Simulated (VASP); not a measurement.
Set up this calculation in VASP 6.6.1, as the native input.

```yaml
Task: single point
Functional: LDA
Potentials_or_basis: VASP PAW LDA potentials, release 64 (Mn_pv, V_sv)
Cutoff: 500 eV
k_mesh: 14 × 14 × 14
Occupations: gaussian, width 0.1 eV
Spin: no spin polarisation
Dipole_correction: no
Further_INCAR_settings: ALGO = Normal; EDIFF = 1e-06; NBANDS = 20
```

The structure of MnV lies in POSCAR:

```
MnV
1.0
    2.8103346141      0.0000000000      0.0000000000
    0.0000000000      2.8103346141      0.0000000000
    0.0000000000      0.0000000000      2.8103346141
Mn V
1 1
Direct
    0.0000000000      0.0000000000      0.0000000000
    0.5000000000      0.5000000000      0.5000000000
```

The input as run:

INCAR

```
PREC = Accurate ; ENCUT = 500
EDIFF = 1E-6 ; ISMEAR = 0
SIGMA = 0.1 ; LREAL = F
LASPH = T ; NELM = 120
ALGO = Normal ; ISIF = 2
LWAVE = F ; LCHARG = F
NBANDS = 20 ; GGA_COMPAT = F
```

KPOINTS

```
Automatic mesh
0
Gamma
  14 14 14
```

Potentials or basis: VASP PAW LDA potentials, release 64 (Mn_pv, V_sv).

The run is started by

```sh
$ cat potpaw_LDA.64/Mn_pv/POTCAR potpaw_LDA.64/V_sv/POTCAR > POTCAR
$ mpirun -np 1 vasp_std > vasp.out
```

It gave:

```
Pressure               : 0.4 GPa
Band gap on the k mesh : zero (bands 13 and 14 overlap by 1.42 eV)
```

Caveat: the run has no spin polarisation.

Run time: 57 s on 1 thread of Intel Xeon 8481C, on a shared host, peak memory 0.16 GiB.
